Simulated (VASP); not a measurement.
# TiB2 (AlB2 type) (P6/mmm) in VASP: further runs

Runs on TiB2 (AlB2 type). Level: PBE. Tasks: relaxation of shape and atoms at fixed volume.

All numbers are computed with VASP 6.6.1; they aren't measurements. Logs are shortened: lines on timing, memory, paths and dates and some standing lists are left out, and cuts for length are marked.

### Step 1. The cell of the first run

It takes space group P6/mmm (No. 191, hexagonal). The conventional cell has a = 2.586 Å, b = 2.586 Å, c = 2.749 Å, α = 90.00°, β = 90.00°, γ = 120.00°. Within 2.7 Å of Ti (site symmetry 6/mmm) lie 12 B at 2.03 Å and 6 Ti at 2.59 Å. Within 2.0 Å of B (site symmetry -6m2) lie 3 B at 1.49 Å.

### Step 2. Relaxation of shape and atoms at fixed volume, PBE

Contents of INCAR:

```
SYSTEM = TiB2
ALGO = Normal ; EDIFF = 1E-6
EDIFFG = -0.005 ; ENCUT = 600
GGA = PE ; IBRION = 2
ISIF = 4 ; ISMEAR = -1
LASPH = .True. ; LCHARG = .False.
LREAL = .False. ; LWAVE = .False.
NELM = 60 ; NSW = 50
PREC = Accurate ; SIGMA = 0.08
```

Contents of KPOINTS:

```
k-points
0
Gamma
  11 11 9
  0 0 0
```

Contents of POSCAR:

```
TiB2
1.0
    2.5855987533      0.0000000000      0.0000000000
   -1.2927993766      2.2391942043      0.0000000000
    0.0000000000      0.0000000000      2.7490879556
Ti B
1 2
Direct
    0.0000000000      0.0000000000      0.0000000000
    0.3333333333      0.6666666667      0.5000000000
    0.6666666667      0.3333333333      0.5000000000
```

Potentials or basis: VASP PAW PBE potentials, release 64 (Ti_sv, B).

The run is started by

```bash
$ cat potpaw_PBE.64/Ti_sv/POTCAR potpaw_PBE.64/B/POTCAR > POTCAR
$ mpirun -np 1 vasp_std > vasp.out
```

OUTCAR:

```text
SYSTEM = TiB2
   EDIFF = 1E-6
   EDIFFG = -0.005
   ENCUT = 600
   GGA = PE
   IBRION = 2
   ISIF = 4
   ISMEAR = -1
   LASPH = .True.
   LREAL = .False.
   NELM = 60
   NSW = 50
   PREC = Accurate

 ion  position               nearest neighbor table
   1  0.000  0.000  0.000-   2 2.03   3 2.03   2 2.03   3 2.03   2 2.03   2 2.03   3 2.03   3 2.03
                             3 2.03   3 2.03   2 2.03   2 2.03
   2  0.333  0.667  0.500-   3 1.49   3 1.49   3 1.49   1 2.03   1 2.03   1 2.03   1 2.03   1 2.03
                             1 2.03
   3  0.667  0.333  0.500-   2 1.49   2 1.49   2 1.49   1 2.03   1 2.03   1 2.03   1 2.03   1 2.03
                             1 2.03

  LATTYP: Found a hexagonal cell.
 ALAT       =     2.5855987533
 C/A-ratio  =     1.0632306935

  Lattice vectors:

 A1 = (   2.5855987533,   0.0000000000,   0.0000000000)
 A2 = (  -1.2927993766,   2.2391942043,   0.0000000000)
 A3 = (   0.0000000000,   0.0000000000,   2.7490879556)

Analysis of symmetry for initial positions (statically):
=====================================================================
 Subroutine PRICEL returns:
 Original cell was already a primitive cell.

 Routine SETGRP: Setting up the symmetry group for a
 hexagonal supercell.

 Subroutine GETGRP returns: Found 24 space group operations
 (whereof 24 operations were pure point group operations)
 out of a pool of 24 trial point group operations.

The static configuration has the point symmetry D_6h.

Analysis of symmetry for dynamics (positions and initial velocities):
=====================================================================
 Subroutine PRICEL returns:
 Original cell was already a primitive cell.

 Routine SETGRP: Setting up the symmetry group for a
 hexagonal supercell.

 Subroutine GETGRP returns: Found 24 space group operations
 (whereof 24 operations were pure point group operations)
 out of a pool of 24 trial point group operations.

The dynamic configuration has the point symmetry D_6h.

 Subroutine INISYM returns: Found 24 space group operations
 (whereof 24 operations are pure point group operations),
 and found     1 'primitive' translations

----------------------------------------------------------------------------------------

                                     Primitive cell

  volume of cell :      15.9163

  direct lattice vectors                    reciprocal lattice vectors
     2.585598753  0.000000000  0.000000000     0.386757612  0.223294612  0.000000000
    -1.292799377  2.239194204  0.000000000     0.000000000  0.446589223  0.000000000
     0.000000000  0.000000000  2.749087956     0.000000000  0.000000000  0.363757005

  length of vectors
     2.585598753  2.585598753  2.749087956     0.446589223  0.446589223  0.363757005

  position of ions in fractional coordinates (direct lattice)
     0.000000000  0.000000000  0.000000000
     0.333333333  0.666666667  0.500000000
     0.666666667  0.333333333  0.500000000

  ion indices of the primitive-cell ions
   primitive index   ion index
                 1           1
                 2           2
                 3           3

----------------------------------------------------------------------------------------

 KPOINTS: k-points

Automatic generation of k-mesh.
 Grid dimensions read from file:
 generate k-points for:   11   11    9

 Generating k-lattice:

  Cartesian coordinates                     Fractional coordinates (reciprocal lattice)
     0.035159783  0.020299510  0.000000000     0.090909091  0.000000000  0.000000000
     0.000000000  0.040599020  0.000000000     0.000000000  0.090909091  0.000000000
     0.000000000  0.000000000  0.040417445     0.000000000  0.000000000  0.111111111

  Length of vectors
     0.040599020  0.040599020  0.040417445

  Shift w.r.t. Gamma in fractional coordinates (k-lattice)
     0.000000000  0.000000000  0.000000000

 Subroutine IBZKPT returns following result:
 ===========================================

 Found     80 irreducible k-points:

 Following reciprocal coordinates:
            Coordinates               Weight
  0.000000  0.000000  0.000000      1.000000
  0.090909  0.000000  0.000000      6.000000
  0.181818 -0.000000  0.000000      6.000000
  0.272727 -0.000000  0.000000      6.000000
  0.363636  0.000000  0.000000      6.000000
  0.454545  0.000000  0.000000      6.000000
[... 16 lines left out ...]
  0.090909  0.090909  0.111111     12.000000
  0.181818  0.090909  0.111111     24.000000
 [... further k-points ...]
   k-points           NKPTS =     80   k-points in BZ     NKDIM =     80   number of bands    NBANDS=     13
   number of dos      NEDOS =    301   number of ions     NIONS =      3
   total plane-waves  NPLWV =  13824
   dimension x,y,z NGX =    24 NGY =   24 NGZ =   24
   dimension x,y,z NGXF=    48 NGYF=   48 NGZF=   48
   ions per type =               1   2
   NGX,Y,Z   is equivalent  to a cutoff of  15.43, 15.43, 14.51 a.u.
   NGXF,Y,Z  is equivalent  to a cutoff of  30.86, 30.86, 29.03 a.u.
 SYSTEM =  TiB2
   PREC   = accura    normal or accurate (medium, high low for compatibility)
   ISTART =      0    job   : 0-new  1-cont  2-samecut
   ICHARG =      2    charge: 1-file 2-atom 10-const
   ISPIN  =      1    spin polarized calculation?
   LNONCOLLINEAR =      F non collinear calculations
   LSORBIT =      F    spin-orbit coupling
   LASPH  =      T    aspherical Exc in radial PAW
   ENCUT  =  600.0 eV  44.10 Ry    6.64 a.u.   5.16  5.16  5.49*2*pi/ulx,y,z
   NELM   =     60;   NELMIN=  2; NELMDL= -5     # of ELM steps
   EDIFF  = 0.1E-05   stopping-criterion for ELM
   LREAL  =      F    real-space projection
   EDIFFG = -.5E-02   stopping-criterion for IOM
   NSW    =     50    number of steps for IOM
   IBRION =      2    ionic relax: 0-MD 1-quasi-New 2-CG
   NFREE  =      1    steps in history (QN), initial steepest desc. (CG)
   ISIF   =      4    stress and relaxation
   ISYM   =      2    0-nonsym 1-usesym 2-fastsym
   POTIM  = 0.5000    time-step for ionic-motion
   TEBEG  =    0.0;   TEEND  =   0.0 temperature during run
   PSTRESS=    0.0 pullay stress
   NELECT =      18.0000    total number of electrons
   NUPDOWN=      -1.0000    fix difference up-down
   EMIN   =  10.00;   EMAX   =-10.00  energy-range for DOS
   EFERMI =   0.00;   METHOD = LEGACY
   ISMEAR =    -1;   SIGMA  =   0.08  broadening in eV -4-tet -1-fermi 0-gaus
   EFERMI_NEDOS =   21; number of points for ismear=-14 and -15
   IALGO  =     38    algorithm
   IMIX   =      4    mixing-type and parameters
     AMIX     =   0.40;   BMIX     =  1.00
     AMIX_MAG =   1.60;   BMIX_MAG =  1.00
  volume/ion in A,a.u.               =       5.31        35.80
  Fermi-wavevector in a.u.,A,eV,Ry     =   1.705631  3.223176 39.581771  2.909178
  Thomas-Fermi vector in A             =   2.784816
   LORBIT       =      0    0 simple, 1 ext, 2 COOP (PROOUT), +10 PAW based schemes
   GGA     = PE    functional components
   LHFCALC =     F    Hartree Fock is set to
   AEXX    =    0.0000 exact exchange contribution
   IVDW    =     0    specifies the selected vdW correction
   LEPSILON=     F    determine dielectric tensor
   LRPA    =     F    only Hartree local field effects (RPA)
 conjugate gradient relaxation of ions
 non-spin polarized calculation
  energy-cutoff  :      600.00
  volume of cell :       15.92
 maximum number of plane-waves:       551
 NGX is ok and might be reduce to    24
   NGX = 11   NGY = 11   NGZ = 11

--------------------------------------- Ionic step        1  -------------------------------------------

 number of electron      18.0000002 magnetization

 Free energy of the ion-electron system (eV)
  ---------------------------------------------------
  ext. energy  EPLUGINS =         0.00000000
  ---------------------------------------------------
  free energy    TOTEN  =       -18.16956396 eV

  energy without entropy =      -18.16523748  energy(sigma->0) =      -18.16740072

------------------------ aborting loop because EDIFF is reached ----------------------------------------

  FORCE on cell =-STRESS in cart. coord.  units (eV):
  Direction    XX          YY          ZZ          XY          YZ          ZX
  --------------------------------------------------------------------------------------
  -------------------------------------------------------------------------------------
  Total       31.3291144     31.3291144     26.9884487      0.0000000      0.0000000     -0.0000000
  in kB     3153.6767359   3153.6767358   2716.7331239      0.0000001      0.0000000     -0.0000000
  external PRESSURE =    3008.0288652 kB  Pullay stress =       0.0000000 kB
[... 133 lines left out ...]
  energy  without entropy=      -18.2351896482  energy(sigma->0) =      -18.23800126

--------------------------------------- Ionic step        5  -------------------------------------------

 number of electron      17.9999998 magnetization

 Free energy of the ion-electron system (eV)
  ---------------------------------------------------
  ext. energy  EPLUGINS =         0.00000000
  ---------------------------------------------------
  free energy    TOTEN  =       -18.24082639 eV

  energy without entropy =      -18.23516147  energy(sigma->0) =      -18.23799393

 E-fermi :  15.8924     XC(G=0): -15.2553

 val. band max:       15.8126584744   @ k =   0.0909   0.0000   0.4444
 cond. band min:      15.8935175503   @ k =   0.0000   0.0000   0.3333
 fundamental gap:      0.0808590758
 Fermi energy:        15.8924162463

 k-point     1 :       0.0000    0.0000    0.0000
  band No.  band energies     occupation
      1     -39.8272      2.00000
      2     -16.0811      2.00000
      3     -15.3914      2.00000
      4     -15.3914      2.00000
      5       0.4752      2.00000
      6      11.6639      2.00000
      7      11.6639      2.00000
      8      12.4770      2.00000
      9      14.8948      1.99999
     10      19.7035      0.00000
     11      19.7035      0.00000
     12      23.0383      0.00000
     13      23.0383      0.00000
[... 353 lines left out ...]
 k-point    24 :       0.1818    0.0909    0.1111
  band No.  band energies     occupation
      1     -39.6570      2.00000
      2     -16.2339      2.00000
      3     -16.0812      2.00000
      4     -15.6041      2.00000
      5       2.2658      2.00000
      6       9.6014      2.00000
      7      11.3873      2.00000
      8      12.1872      2.00000
      9      14.2582      2.00000
     10      17.2996      0.00000
     11      20.3121      0.00000
     12      21.2105      0.00000
     13      23.0499      0.00000

 [... further k-points ...]
[... 5 lines left out ...]
  --------------------------------------------------------------------------------------
  -------------------------------------------------------------------------------------
  Total       29.6143447     29.6143447     29.6036223      0.0000000     -0.0000000      0.0000000
  in kB     2981.0631994   2981.0631990   2979.9838487      0.0000002     -0.0000000      0.0000000
  external PRESSURE =    2980.7034157 kB  Pullay stress =       0.0000000 kB
[... 18 lines left out ...]
  FREE ENERGIE OF THE ION-ELECTRON SYSTEM (eV)
  ---------------------------------------------------
  free  energy   TOTEN  =       -18.2408263933 eV

  energy  without entropy=      -18.2351614732  energy(sigma->0) =      -18.23799393

 reached required accuracy - stopping structural energy minimisation
```

Wall time 26 s (1 thread of Intel Xeon 6975P-C (Granite Rapids), shared host); peak memory 0.15 GiB.

What came out:

```yaml
Free_energy: -18.2408 eV
Energy_gained_by_relaxing: 23.8 meV/atom
Ionic_steps: 5
Pressure_after_relaxing: 298.1 GPa
Band_gap_on_the_k_mesh: zero (band 9 reaches 17.09 eV, above the bottom of band 10 at 15.25 eV)
```

Step by step:
| step | energy change (eV) | largest force (eV/Å) | pressure (GPa) | volume (Å³) |
| --- | --- | --- | --- | --- |
| 1 | 0.0000 | 0.0000 | 300.80 | 15.92 |
| 2 | -0.0606 | 0.0000 | 297.08 | 15.92 |
| 3 | -0.0713 | 0.0000 | 298.05 | 15.92 |
| 4 | -0.0712 | 0.0000 | 298.03 | 15.92 |
| 5 | -0.0713 | 0.0000 | 298.07 | 15.92 |

Final structure:
```xyz
3
Lattice="2.6296 0.0000 0.0000 -1.3148 2.2773 0.0000 0.0000 0.0000 2.6579" Properties=species:S:1:pos:R:3 pbc="T T T"
Ti    0.0000    0.0000    2.6579
B     0.0000    1.5182    1.3289
B     1.3148    0.7591    1.3289
```

### Step 3. Relaxation of shape and atoms at fixed volume, PBE

This run uses another cell than the first one, of 6.16 Å³/atom, 1.161 times its volume.

Contents of INCAR:

```
ALGO = Normal
EDIFF = 1E-7
EDIFFG = -0.005
ENCUT = 600
GGA = PE
IBRION = 2
ISIF = 4
ISMEAR = -1
LASPH = True
LCHARG = False
LREAL = False
LWAVE = False
NELM = 80
NSW = 50
PREC = Accurate
SIGMA = 0.08
```

Contents of KPOINTS:

```
k-points
0
Gamma
  11 11 9
```

Contents of POSCAR:

```
TiB2
1.0
    2.7177409944      0.0000000000      0.0000000000
   -1.3588704972      2.3536327421      0.0000000000
    0.0000000000      0.0000000000      2.8895856423
Ti B
1 2
Direct
    0.0000000000      0.0000000000      0.0000000000
    0.3333333333      0.6666666667      0.5000000000
    0.6666666667      0.3333333333      0.5000000000
```

Potentials or basis: VASP PAW PBE potentials, release 64 (Ti_sv, B).

The run is started by

```bash
$ cat potpaw_PBE.64/Ti_sv/POTCAR potpaw_PBE.64/B/POTCAR > POTCAR
$ mpirun -np 1 vasp_std > vasp.out
```

Wall time 23 s (1 thread of Intel Xeon 6975P-C (Granite Rapids), shared host); peak memory 0.15 GiB.

Results (log left out):

* Free energy: -21.7612 eV
* Energy gained by relaxing: 11.9 meV/atom
* Ionic steps: 3
* Pressure after relaxing: 154.8 GPa
* Band gap on the k mesh: zero (band 9 reaches 14.67 eV, above the bottom of band 10 at 13.44 eV)

Step by step:
```csv
step,energy change (eV),largest force (eV/Å),pressure (GPa),volume (Å³)
1,0.0000,0.0000,156.50,18.48
2,-0.0319,0.0000,154.25,18.48
3,-0.0358,0.0000,154.76,18.48
```

Final structure:
```xyz
3
Lattice="2.7510 0.0000 0.0000 -1.3755 2.3824 0.0000 0.0000 0.0000 2.8202" Properties=species:S:1:pos:R:3 pbc="T T T"
Ti    0.0000    0.0000    0.0000
B     0.0000    1.5883    1.4101
B     1.3755    0.7941    1.4101
```

Levels at points of the mesh, in eV from the Fermi level:
```
           k point  band 5  band 6  band 7  band 8  band 9  band 10  band 11  band 12  band 13
(0.00, 0.00, 0.00)  -14.98   -3.64   -3.64   -2.90   -1.57     3.13     3.13     5.89     5.89
```

### Step 4. Relaxation of shape and atoms at fixed volume, PBE

This run uses another cell than the first one, of 6.85 Å³/atom, 1.290 times its volume.

Contents of INCAR:

```
PREC = Accurate ; ENCUT = 600
EDIFF = 1E-6 ; ISMEAR = -1
SIGMA = 0.08 ; LREAL = F
LASPH = T ; NELM = 80
ALGO = Normal ; ISIF = 4
LWAVE = F ; LCHARG = F
GGA = PE ; IBRION = 2
NSW = 50 ; EDIFFG = -0.005
```

Contents of KPOINTS:

```
Automatic mesh
0
Gamma
  11 11 9
```

Contents of POSCAR:

```
TiB2
1.0
    2.8148843869      0.0000000000      0.0000000000
   -1.4074421934      2.4377613878      0.0000000000
    0.0000000000      0.0000000000      2.9928714789
Ti B
1 2
Direct
    0.0000000000      0.0000000000      0.0000000000
    0.3333333333      0.6666666667      0.5000000000
    0.6666666667      0.3333333333      0.5000000000
```

The run is started by

```bash
$ cat potpaw_PBE.64/Ti_sv/POTCAR potpaw_PBE.64/B/POTCAR > POTCAR
$ mpirun -np 1 vasp_std > vasp.out
```

It took 19 s on 1 thread of Intel Xeon 6975P-C (Granite Rapids), shared host; peak memory 0.16 GiB.

Results (log left out):

```yaml
Free_energy: -23.2758 eV
Energy_gained_by_relaxing: 5.8 meV/atom
Ionic_steps: 3
Pressure_after_relaxing: 86.1 GPa
Band_gap_on_the_k_mesh: zero (band 9 reaches 13.11 eV, above the bottom of band 10 at 12.22 eV)
```

Step by step:
| step | energy change (eV) | largest force (eV/Å) | pressure (GPa) | volume (Å³) |
| --- | --- | --- | --- | --- |
| 1 | 0.0000 | 0.0000 | 87.29 | 20.54 |
| 2 | -0.0162 | 0.0000 | 85.84 | 20.54 |
| 3 | -0.0174 | 0.0000 | 86.11 | 20.54 |

Final structure:
```
Ti B
1.0
     2.83935    0.00000    0.00000
    -1.41968    2.45895    0.00000
     0.00000    0.00000    2.94151
Ti B
1 2
Direct
  0.00000 0.00000 0.00000
  0.33333 0.66667 0.50000
  0.66667 0.33333 0.50000
```

Levels at points of the mesh, in eV from the Fermi level:
| k point | band 5 | band 6 | band 7 | band 8 | band 9 | band 10 | band 11 | band 12 | band 13 |
| --- | --- | --- | --- | --- | --- | --- | --- | --- | --- |
| (0.00, 0.00, 0.00) | -14.56 | -3.28 | -3.28 | -2.59 | -1.87 | 2.70 | 2.70 | 5.10 | 5.10 |

### Step 5. The runs side by side

| cell | gap on the mesh (eV) | pressure (GPa) |
| --- | --- | --- |
| relaxed from a = 2.586, b = 2.586, c = 2.749 Å, angles 90.0, 90.0, 120.0°, 3 atoms | none | 298.1 |
| relaxed from a = 2.718, b = 2.718, c = 2.890 Å, angles 90.0, 90.0, 120.0°, 3 atoms | none | 154.8 |
| relaxed from a = 2.815, b = 2.815, c = 2.993 Å, angles 90.0, 90.0, 120.0°, 3 atoms | none | 86.1 |

Alike in all rows: task relaxation of shape and atoms at fixed volume; level PBE; potentials or basis VASP PAW PBE potentials, release 64 (Ti_sv, B); no spin polarisation; k mesh 11 × 11 × 9; cutoff (eV) 600; smearing fermi-dirac 0.08 eV.

Total energies depend on the potentials used, so only differences within one code and one set of settings carry meaning.
